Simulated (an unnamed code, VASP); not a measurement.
## SiO2: VASP beside the unnamed code

```
CELL_PARAMETERS angstrom
4.01191 0.00000 0.00000
0.00000 4.01191 0.00000
0.00000 0.00000 2.76340
ATOMIC_POSITIONS crystal
Si 0.50000 0.50000 0.50000
Si 0.00000 0.00000 0.00000
O 0.69443 0.69443 0.00000
O 0.19443 0.80557 0.50000
O 0.30557 0.30557 0.00000
O 0.80557 0.19443 0.50000
```

Alike in both runs: task single point; functional LDA; k mesh 6 × 6 × 10; occupations gaussian, width 0.05 eV; no spin polarisation.

```csv
,VASP,unnamed code
version,VASP 6.6.1,unnamed code
potentials or method,"VASP PAW LDA potentials, release 64 (Si, O), cutoff 520 eV","scalar-relativistic, plane waves, PAW"
valence electrons in the cell,32,32
```

```csv
,VASP,unnamed code,unnamed code less VASP
gap on the k mesh at the Fermi level (eV),5.57,5.61,+0.047
least direct gap on the mesh (eV),5.57,5.61,+0.047
pressure (GPa),10.7,9.5,-1.14
"traceless stress, the component that is largest in VASP (GPa)",-21.35,-21.67,-0.321
rms of the force components (eV/Å),0.229,0.228,-0.0011
```

LDA's correlation is that of Perdew and Zunger in VASP and of Perdew and Wang (1992) in the unnamed code. Atom by atom the forces differ by 0.001 eV/Å (rms over components).

Cost of the runs:

|  | VASP | unnamed code |
| --- | --- | --- |
| wall time | not given | 4.2 s |
| run on | 1 core | 2 threads |
| processor | AMD EPYC 7R13 | Arm Neoverse N1 |
| launch command | `mpirun -np 1 vasp_std > vasp.out` | `dft run input.yaml --threads 2 --pin off --max-ram 4096MiB --backend cpu --events-out ev --progress --plain --runs-dir out` |

Each time is that of a single run on a host shared with other jobs, which can slow it. A run may also have computed things that aren't shown. The unnamed code was a development build. These times show the scale of the cost.
